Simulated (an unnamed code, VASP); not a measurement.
BaNb in VASP and in the unnamed code

```
Ba Nb
1.0
     3.26018    0.00000    0.00000
    -1.63009    2.82340    0.00000
     0.00000    0.00000    5.89231
Ba Nb
1 1
Direct
  0.00000 0.00000 0.00000
  0.66667 0.33333 0.50000
```

Alike in both runs: functional PBE; k mesh 18 × 18 × 10; occupations gaussian, width 0.1 eV; no spin polarisation.

The unnamed code relaxed the structure, and its values are those at the end. VASP's run is a single point on that final structure, the one shown.

|  | VASP | unnamed code |
| --- | --- | --- |
| version | VASP 6.6.1 | unnamed code |
| potentials or method | VASP PAW PBE potentials, release 64 (Ba_sv, Nb_sv) | scalar-relativistic, plane waves, PAW |
| plane-wave cutoff (eV) | 520 | 420 |
| valence electrons in the cell | 23 | 23 |

|  | VASP | unnamed code | unnamed code less VASP |
| --- | --- | --- | --- |
| gap on the k mesh at the Fermi level (eV) | none | none | - |
| pressure (GPa) | 1.6 | 0.0 | -1.63 |

A gap of «none» marks a metal or a gap that the smearing closes. With one functional, cell and mesh, what is left measures potentials, basis and numerics.

Neither program's run includes spin-orbit coupling.

Time and hardware:

- unnamed code: 155 s of wall time on 1 thread of an Intel Xeon Platinum 8259CL (Skylake/Cascade Lake), started by `dft run input.yaml --threads 1 --pin off --max-ram 2560MiB --backend cpu --events-out ev --progress --plain --runs-dir out`.

Each run was timed once on a host shared with other jobs, which can slow it. The unnamed code's time covers its whole relaxation, of 5 steps. The unnamed code was a development build. These times show the scale of the cost.
